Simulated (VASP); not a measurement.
# Pd8CO in VASP: single point with LDA

Aim: the single point of Pd8CO with LDA.

All numbers are computed with VASP 6.6.1; they aren't measurements. Logs are shortened: lines on timing, memory, paths and dates and some standing lists are left out, and cuts for length are marked.

## (1) The cell of the first run

The cell holds a slab with vacuum, 10 atoms: a = 5.429 Å, b = 2.715 Å, c = 26.799 Å, α = 90.00°, β = 90.00°, γ = 120.00°.

## (2) Single point, LDA

File INCAR:

```
SYSTEM = Pd8CO
PREC = Accurate
ENCUT = 520
EDIFF = 1E-7
ISMEAR = 0
SIGMA = 0.1
LREAL = .False.
LASPH = .True.
NELM = 60
ALGO = Fast
ISIF = 2
LWAVE = .False.
LCHARG = .False.
LDIPOL = .True.
IDIPOL = 3
DIPOL = 0.5 0.5 0.481
GGA = CA
NBANDS = 56
```

File KPOINTS:

```
regular mesh
0
Gamma
  6 12 1
  0 0 0
```

File POSCAR:

```
Pd8CO
1.0
    5.4290948871      0.0000000000      0.0000000000
   -1.3572737218      2.3508670459      0.0000000000
    0.0000000000      0.0000000000     26.7992561193
Pd C O
8 1 1
Direct
    0.3333333333      0.3333333333      0.3171729828
    0.8333333333      0.3333333333      0.3171729828
    0.6666666667      0.6666666667      0.3998774689
    0.1666666667      0.6666666667      0.3998774689
    0.0016657605      0.0016657605      0.4837043674
    0.5020088835      0.0020088835      0.4822026472
    0.3366259552      0.3366259552      0.5665639072
    0.8398703673      0.3398703673      0.5689611367
    0.6533082239      0.6533082239      0.6170985933
    0.6449876278      0.6449876278      0.6605445422
```

Potentials or basis: VASP PAW LDA potentials, release 64 (Pd, C, O).

The run is started by

```sh
$ cat potpaw_LDA.64/Pd/POTCAR potpaw_LDA.64/C/POTCAR potpaw_LDA.64/O/POTCAR > POTCAR
$ mpirun -np 1 vasp_std > vasp.out
```

OUTCAR:

```text
SYSTEM = Pd8CO
   PREC = Accurate
   ENCUT = 520
   EDIFF = 1E-7
   ISMEAR = 0
   LREAL = .False.
   LASPH = .True.
   NELM = 60
   ISIF = 2
   GGA = CA

 ion  position               nearest neighbor table
   1  0.333  0.333  0.317-   4 2.71   4 2.71   3 2.71   2 2.71   2 2.71   2 2.71   2 2.71
   2  0.833  0.333  0.317-   3 2.71   3 2.71   4 2.71   1 2.71   1 2.71   1 2.71   1 2.71
   3  0.667  0.667  0.400-   6 2.70   6 2.70   2 2.71   2 2.71   1 2.71   4 2.71   4 2.71   4 2.71
                             4 2.71   5 2.74
   4  0.167  0.667  0.400-   6 2.71   1 2.71   1 2.71   2 2.71   3 2.71   3 2.71   3 2.71   3 2.71
                             5 2.74   5 2.74
   5  0.002  0.002  0.484-   6 2.71   6 2.71   6 2.72   6 2.72   7 2.72   4 2.74   4 2.74   3 2.74
                             8 2.76   8 2.76
   6  0.502  0.002  0.482-   3 2.70   3 2.70   4 2.71   5 2.71   5 2.71   5 2.72   5 2.72   7 2.75
                             7 2.75   8 2.82
   7  0.337  0.337  0.567-   9 2.01   8 2.70   8 2.70   5 2.72   8 2.73   8 2.73   6 2.75   6 2.75

   8  0.840  0.340  0.569-   9 2.07   9 2.07   7 2.70   7 2.70   7 2.73   7 2.73   5 2.76   5 2.76
                             6 2.82
   9  0.653  0.653  0.617-  10 1.16   7 2.01   8 2.07   8 2.07
  10  0.645  0.645  0.661-   9 1.16

  Warning from LATTYP: Monoclinic adjustment (A1->A3, A2->A1, A3->A2)!
  LATTYP: Found a simple orthorhombic cell.
 ALAT       =     2.7145474436
 B/A-ratio  =     1.7320508076
 C/A-ratio  =     9.8724581819

  Lattice vectors:

 A1 = (   1.3572737218,  -2.3508670459,   0.0000000000)
 A2 = (   4.0718211653,   2.3508670459,   0.0000000000)
 A3 = (   0.0000000000,   0.0000000000,  26.7992561193)

Analysis of symmetry for initial positions (statically):
=====================================================================
 Subroutine PRICEL returns:
 Original cell was already a primitive cell.

 Routine SETGRP: Setting up the symmetry group for a
 simple orthorhombic supercell.

 Subroutine GETGRP returns: Found  2 space group operations
 (whereof  2 operations were pure point group operations)
 out of a pool of  8 trial point group operations.

The static configuration has the point symmetry C_1h.

Analysis of symmetry for dynamics (positions and initial velocities):
=====================================================================
 Subroutine PRICEL returns:
 Original cell was already a primitive cell.

 Routine SETGRP: Setting up the symmetry group for a
 simple orthorhombic supercell.

 Subroutine GETGRP returns: Found  2 space group operations
 (whereof  2 operations were pure point group operations)
[... 136 lines left out ...]
     AMIX     =   0.40;   BMIX     =  1.00
     AMIX_MAG =   1.60;   BMIX_MAG =  1.00
  volume/ion in A,a.u.               =      34.20       230.82
  Fermi-wavevector in a.u.,A,eV,Ry     =   1.049050  1.982417 14.973296  1.100506
  Thomas-Fermi vector in A             =   2.183997
   LORBIT       =      0    0 simple, 1 ext, 2 COOP (PROOUT), +10 PAW based schemes
   GGA     = CA    functional components
   LHFCALC =     F    Hartree Fock is set to
   AEXX    =    0.0000 exact exchange contribution
   IVDW    =     0    specifies the selected vdW correction
   LEPSILON=     F    determine dielectric tensor
   LRPA    =     F    only Hartree local field effects (RPA)
 non-spin polarized calculation
 RMM-DIIS sequential band-by-band and
 Gauss-broadening in eV      SIGMA  =   0.10
  energy-cutoff  :      520.00
  volume of cell :      342.04
 maximum number of plane-waves:      9288
   NGX = 21   NGY = 11   NGZ = 99

 dipolmoment           0.000000      0.000000     -0.046353 electrons x Angstroem

 number of electron      89.9999995 magnetization

 dipolmoment           0.000000      0.000000      0.093561 electrons x Angstroem

 Free energy of the ion-electron system (eV)
  ---------------------------------------------------
  ext. energy  EPLUGINS =         0.00000000
  ---------------------------------------------------
  free energy    TOTEN  =       -67.12559236 eV

  energy without entropy =      -67.05635420  energy(sigma->0) =      -67.09097328

 E-fermi :  -0.2877     XC(G=0):  -5.7608

 val. band max:       -0.2890484944   @ k =   0.1667   0.0833   0.0000
 cond. band min:      -0.2644302043   @ k =   0.3333   0.4167   0.0000
 fundamental gap:      0.0246182901
 Fermi energy:        -0.2876555553

 k-point     1 :       0.0000    0.0000    0.0000
  band No.  band energies     occupation
      1     -23.1209      2.00000
      2     -10.7948      2.00000
      3      -7.3806      2.00000
      4      -7.2090      2.00000
      5      -7.0930      2.00000
      6      -6.0979      2.00000
[... 1405 lines left out ...]
     55       6.9718      0.00000
     56       7.8219      0.00000

 [... further k-points ...]

------------------------ aborting loop because EDIFF is reached ----------------------------------------

 vacuum level on the upper side and lower side of the slab       (xc-potential included)         0.542        -0.750

  FORCE on cell =-STRESS in cart. coord.  units (eV):
  Direction    XX          YY          ZZ          XY          YZ          ZX
  --------------------------------------------------------------------------------------
  -------------------------------------------------------------------------------------
  Total       -2.7017767     -1.9132558      1.3588730     -0.6828791      0.0071197      0.0123317
  in kB      -12.6555724     -8.9620091      6.3651877     -3.1987197      0.0333501      0.0577636
  external PRESSURE =      -5.0841313 kB  Pullay stress =       0.0000000 kB

 VOLUME and BASIS-vectors are now :
 -----------------------------------------------------------------------------
  energy-cutoff  :      520.00
  volume of cell :      342.04
      direct lattice vectors                 reciprocal lattice vectors
     5.429094887  0.000000000  0.000000000     0.184192765  0.106343743  0.000000000
    -1.357273722  2.350867046  0.000000000     0.000000000  0.425374970  0.000000000
     0.000000000  0.000000000 26.799256119     0.000000000  0.000000000  0.037314469

 POSITION                                       TOTAL-FORCE (eV/Angst)
 -----------------------------------------------------------------------------------
      1.35727      0.78362      8.50000        -0.005253     -0.003033     -0.067961
      4.07182      0.78362      8.50000        -0.004487     -0.002591     -0.027703
      2.71455      1.56724     10.71642         0.049977      0.028854      0.012889
      0.00000      1.56724     10.71642        -0.039007     -0.022521      0.061357
      0.00678      0.00392     12.96292        -0.000762     -0.000440     -0.006631
      2.72273      0.00472     12.92267        -0.002566     -0.001481     -0.004485
      1.37068      0.79136     15.18349        -0.037679     -0.021754     -0.029104
      4.09844      0.79899     15.24774         0.027406      0.015823     -0.030713
      2.66015      1.53584     16.53778         0.035814      0.020677     -0.784241
      2.62627      1.51628     17.70210        -0.023442     -0.013534      0.876592
 -----------------------------------------------------------------------------------
    total drift:                                0.000485      0.000281      0.000181

  FREE ENERGIE OF THE ION-ELECTRON SYSTEM (eV)
  ---------------------------------------------------
  free  energy   TOTEN  =       -67.1255923596 eV

  energy  without entropy=      -67.0563542005  energy(sigma->0) =      -67.09097328

 vacuum level on the upper side and lower side of the slab         6.607         5.284
```

Run time: 15 min. Hardware: 1 thread of Intel Xeon Platinum 8488C (Sapphire Rapids), shared host; peak memory 0.56 GiB.

What came out:

```yaml
Free_energy: -67.1256 eV
Largest_force: 0.877 eV/Å
Band_gap_on_the_k_mesh: zero (bands 45 and 46 overlap by 1.67 eV)
```

Forces in eV/Å, atoms in the order of the input:
```
Pd  -0.005 -0.003 -0.068
Pd  -0.004 -0.003 -0.028
Pd   0.050  0.029  0.013
Pd  -0.039 -0.023  0.061
Pd  -0.001  0.000 -0.007
Pd  -0.003 -0.001 -0.004
Pd  -0.038 -0.022 -0.029
Pd   0.027  0.016 -0.031
C    0.036  0.021 -0.784
O   -0.023 -0.014  0.877
```

The gap in the log of VASP goes by the Fermi energy; the results here count the filled bands.